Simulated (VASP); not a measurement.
# AcP (P-6m2) in VASP: notebook, part 2 of 2

VASP 6.6.1.

### 3 Relaxation of shape and atoms at fixed volume, PBE (32.21 Å³/atom)

This run uses another cell than the first one, of 32.21 Å³/atom.

INCAR

```
SYSTEM = AcP
PREC = Accurate
ENCUT = 500
EDIFF = 1E-7
ISMEAR = 0
SIGMA = 0.05
LREAL = .False.
LASPH = .True.
NELM = 200
ALGO = Normal
ISIF = 4
LWAVE = .False.
LCHARG = .False.
GGA = PE
IBRION = 2
NSW = 60
EDIFFG = -0.01
GGA_COMPAT = .False.
NELMIN = 4
LMAXMIX = 6
```

KPOINTS

```
Automatic mesh
0
Gamma
  6 6 4
  0 0 0
```

POSCAR

```
AcP
1.0
    4.3344479395      0.0000000000      0.0000000000
   -2.1672239697      3.7537420270      0.0000000000
    0.0000000000      0.0000000000      3.9592050050
Ac P
1 1
Direct
    0.0000000000      0.0000000000      0.0000000000
    0.6666666667      0.3333333333      0.5000000000
```

Potentials or basis: VASP PAW PBE potentials, release 64 (Ac, P).

Launch:

```sh
cat potpaw_PBE.64/Ac/POTCAR potpaw_PBE.64/P/POTCAR > POTCAR
mpirun -np 1 vasp_std > vasp.out
```

OUTCAR:

```text
SYSTEM = AcP
   PREC = Accurate
   ENCUT = 500
   EDIFF = 1E-7
   ISMEAR = 0
   LREAL = .False.
   LASPH = .True.
   NELM = 200
   ISIF = 4
   GGA = PE
   IBRION = 2
   NSW = 60
   EDIFFG = -0.01
   NELMIN = 4

 ion  position               nearest neighbor table
   1  0.000  0.000  0.000-   2 3.19   2 3.19   2 3.19   2 3.19   2 3.19   2 3.19
   2  0.667  0.333  0.500-   1 3.19   1 3.19   1 3.19   1 3.19   1 3.19   1 3.19

  LATTYP: Found a hexagonal cell.
 ALAT       =     4.3344479395
 C/A-ratio  =     0.9134277445

  Lattice vectors:

 A1 = (   4.3344479395,   0.0000000000,   0.0000000000)
 A2 = (  -2.1672239697,   3.7537420270,   0.0000000000)
 A3 = (   0.0000000000,   0.0000000000,   3.9592050050)

Analysis of symmetry for initial positions (statically):
=====================================================================
 Subroutine PRICEL returns:
 Original cell was already a primitive cell.

 Routine SETGRP: Setting up the symmetry group for a
 hexagonal supercell.
[... 220 lines left out ...]
      1     -29.6048      2.00000
      2      -9.1923      2.00000
      3      -9.1923      2.00000
      4      -9.0135      2.00000
      5      -3.9879      2.00000
      6       4.3534      2.00000
      7       4.3534      2.00000
      8       5.3457      1.99961
      9       5.6495      0.00000
     10       6.9516      0.00000
     11       9.2355      0.00000
     12       9.2355      0.00000
[... 286 lines left out ...]
 k-point    21 :       0.3333    0.3333    0.5000
  band No.  band energies     occupation
      1     -29.5464      2.00000
      2      -9.6814      2.00000
      3      -9.4992      2.00000
      4      -9.4372      2.00000
      5      -3.2163      2.00000
      6       2.5854      2.00000
      7       3.5532      2.00000
      8       5.2685      2.00000
      9       7.5103      0.00000
     10       8.6265      0.00000
     11       9.7755      0.00000
     12       9.8036      0.00000

------------------------ aborting loop because EDIFF is reached ----------------------------------------

  FORCE on cell =-STRESS in cart. coord.  units (eV):
  Direction    XX          YY          ZZ          XY          YZ          ZX
  --------------------------------------------------------------------------------------
  -------------------------------------------------------------------------------------
  Total       -0.8196633     -0.8196633     -0.8466328     -0.0000000      0.0000000      0.0000000
  in kB      -20.3863695    -20.3863695    -21.0571449     -0.0000000      0.0000000      0.0000000
  external PRESSURE =     -20.6099613 kB  Pullay stress =       0.0000000 kB

 VOLUME and BASIS-vectors are now :
 -----------------------------------------------------------------------------
  energy-cutoff  :      500.00
  volume of cell :       64.42
      direct lattice vectors                 reciprocal lattice vectors
     4.330842827 -0.000000000  0.000000000     0.230901938  0.133311296 -0.000000000
    -2.165421413  3.750619908 -0.000000000     0.000000000  0.266622592 -0.000000000
     0.000000000  0.000000000  3.965799251    -0.000000000  0.000000000  0.252155981

 POSITION                                       TOTAL-FORCE (eV/Angst)
 -----------------------------------------------------------------------------------
      2.16542      3.75062      0.00000        -0.000000      0.000000     -0.000000
      2.16542      1.25021      1.98290         0.000000     -0.000000      0.000000
 -----------------------------------------------------------------------------------
    total drift:                                0.000000     -0.000000     -0.000000

  FREE ENERGIE OF THE ION-ELECTRON SYSTEM (eV)
  ---------------------------------------------------
  free  energy   TOTEN  =       -11.8589290228 eV

  energy  without entropy=      -11.8589272962  energy(sigma->0) =      -11.85892816

 reached required accuracy - stopping structural energy minimisation
```

OSZICAR:

```text
N       E                     dE             d eps       ncg     rms          rms(c)
DAV:   1     0.129831008122E+03    0.12983E+03   -0.59186E+03   504   0.113E+03
DAV:   2     0.672329133891E+00   -0.12916E+03   -0.12477E+03   592   0.283E+02
DAV:   3    -0.119133960357E+02   -0.12586E+02   -0.12126E+02   784   0.879E+01
[... 15 lines left out ...]
DAV:   2    -0.118589852206E+02    0.14012E-03   -0.35883E-04   668   0.203E-01    0.374E-02
DAV:   3    -0.118589284699E+02    0.56751E-04   -0.18135E-04   788   0.132E-01    0.123E-02
DAV:   4    -0.118589287835E+02   -0.31367E-06   -0.59964E-06   636   0.202E-02    0.668E-03
DAV:   5    -0.118589290660E+02   -0.28250E-06   -0.84248E-07   740   0.845E-03    0.125E-03
DAV:   6    -0.118589290228E+02    0.43254E-07   -0.10202E-07   440   0.238E-03
   2 F= -.11858929E+02 E0= -.11858928E+02  d E =-.633794E-04
```

CONTCAR:

```text
AcP
   1.00000000000000
     4.3308428268802412   -0.0000000000011877    0.0000000000000000
    -2.1654214133911904    3.7506199078878790   -0.0000000000000000
     0.0000000000000000    0.0000000000000000    3.9657992506360409
  Ac              P
     1     1
Direct
     1.0000000000000000    1.0000000000000000    0.0000000000000000
     0.6666666667000030    0.3333333332999970    0.5000000000000000

  0.00000000E+00  0.00000000E+00  0.00000000E+00
  0.00000000E+00  0.00000000E+00  0.00000000E+00
```

Run time: 60 s. Hardware: 1 thread of Intel Xeon 8259CL, shared host; peak memory 0.19 GiB.

What came out:

- Free energy: -11.8589 eV
- Energy gained by relaxing: 0.0 meV/atom
- Ionic steps: 2
- Pressure after relaxing: -2.1 GPa
- Band gap on the k mesh: 0.25 eV (least direct gap 0.30 eV)

Final structure:
```xyz
2
Lattice="4.3308 0.0000 0.0000 -2.1654 3.7506 0.0000 0.0000 0.0000 3.9658" Properties=species:S:1:pos:R:3 pbc="T T T"
Ac    2.1654    3.7506    0.0000
P     2.1654    1.2502    1.9829
```

Levels at points of the mesh, in eV from the valence-band top:
| k point | band 5 | band 6 | band 7 | band 8 | band 9 | band 10 | band 11 | band 12 |
| --- | --- | --- | --- | --- | --- | --- | --- | --- |
| (0.00, 0.00, 0.00) | -9.33 | -0.99 | -0.99 | 0.00 | 0.30 | 1.61 | 3.89 | 3.89 |
| (0.50, 0.00, 0.00) | -8.25 | -2.85 | -0.75 | -0.29 | 0.25 | 3.86 | 4.18 | 4.39 |
| (0.00, 0.00, 0.50) | -7.81 | -3.55 | -0.73 | -0.73 | 2.08 | 2.08 | 3.09 | 3.09 |
| (0.50, 0.00, 0.50) | -8.51 | -2.25 | -1.56 | -1.53 | 1.96 | 3.77 | 4.72 | 5.29 |

Caveat: spin-orbit coupling is left out, which moves the levels of the heavy elements.

### 4 Relaxation of shape and atoms at fixed volume, PBE

This run uses another cell than the first one, of 32.87 Å³/atom.

INCAR

```
ALGO     = Normal         # electronic algorithm
EDIFF    = 1E-7           # SCF threshold, eV
EDIFFG   = -0.04          # ionic threshold
ENCUT    = 500            # plane-wave cutoff, eV
GGA      = PE             # functional
GGA_COMPAT= F            
IBRION   = 2              # ionic algorithm
ISIF     = 4              # what is computed and relaxed
ISMEAR   = 0              # smearing method
LASPH    = T              # aspherical terms in the spheres
LCHARG   = F              # write CHGCAR
LMAXMIX  = 6              # l up to which the mixer works
LREAL    = F              # projectors in reciprocal space
LWAVE    = F              # write WAVECAR
NELM     = 200            # most SCF steps
NELMIN   = 4            
NSW      = 60             # ionic steps
PREC     = Accurate       # precision mode
SIGMA    = 0.05           # smearing width, eV
```

KPOINTS

```
k-points
0
Gamma
  6 6 4
```

POSCAR

```
AcP
1.0
    4.2686733290      0.0000000000      0.0000000000
   -2.1343366645      3.6967795434      0.0000000000
    0.0000000000      0.0000000000      4.1660136814
Ac P
1 1
Direct
    0.0000000000      0.0000000000      0.0000000000
    0.6666666667      0.3333333333      0.5000000000
```

Launch:

```sh
cat potpaw_PBE.64/Ac/POTCAR potpaw_PBE.64/P/POTCAR > POTCAR
mpirun -np 1 vasp_std > vasp.out
```

Wall time 94 s (1 thread of Intel Xeon 8259CL, shared host); peak memory 0.2 GiB.

It converged, with:

```yaml
Free_energy: -11.8378 eV
Energy_gained_by_relaxing: 38.8 meV/atom
Ionic_steps: 3
Pressure_after_relaxing: -3.1 GPa
Band_gap_on_the_k_mesh: 0.24 eV (least direct gap 0.26 eV)
```

The path:
| step | energy change (eV) | largest force (eV/Å) | pressure (GPa) | volume (Å³) |
| --- | --- | --- | --- | --- |
| 1 | 0.0000 | 0.0000 | -3.70 | 65.74 |
| 2 | -0.0711 | 0.0000 | -2.88 | 65.74 |
| 3 | -0.0775 | 0.0000 | -3.05 | 65.74 |

Final structure:
```yaml
crystal:
  lattice:
    - [4.36457, 0.00000, 0.00000]
    - [-2.18228, 3.77983, 0.00000]
    - [0.00000, 0.00000, 3.98496]
  atoms:
    - { symbol: Ac, position: [0.00000, 0.00000, 0.00000] }
    - { symbol: P, position: [0.66667, 0.33333, 0.50000] }
```

Levels at points of the mesh, in eV from the valence-band top:
```csv
k point,band 6,band 7,band 8,band 9,band 10,band 11
"(0.00, 0.00, 0.00)",-1.01,-1.01,0.00,0.26,1.51,3.82
"(0.50, 0.00, 0.00)",-2.86,-0.75,-0.34,0.24,3.80,4.10
"(0.00, 0.00, 0.50)",-3.53,-0.75,-0.75,2.03,2.03,3.03
"(0.50, 0.00, 0.50)",-2.25,-1.56,-1.55,1.88,3.67,4.64
```

Caveat: spin-orbit coupling is left out, which moves the levels of the heavy elements. A k mesh can miss the band edges.

### 5 Summary

| cell | gap on the mesh (eV) | pressure (GPa) |
| --- | --- | --- |
| relaxed from a = 4.280, b = 4.280, c = 3.917 Å, angles 90.0, 90.0, 120.0°, 2 atoms | 0.21 | -0.1 |
| relaxed from a = 4.334, b = 4.334, c = 3.959 Å, angles 90.0, 90.0, 120.0°, 2 atoms | 0.25 | -2.1 |
| relaxed from a = 4.269, b = 4.269, c = 4.166 Å, angles 90.0, 90.0, 120.0°, 2 atoms | 0.24 | -3.1 |

Alike in all rows: task relaxation of shape and atoms at fixed volume; level PBE; potentials or basis VASP PAW PBE potentials, release 64 (Ac, P); no spin polarisation; k mesh 6 × 6 × 4; cutoff (eV) 500; smearing gaussian 0.05 eV.

Caveats: spin-orbit coupling is left out, which moves the levels of the heavy elements.

Total energies depend on the potentials used, so only differences within one code and one set of settings carry meaning.
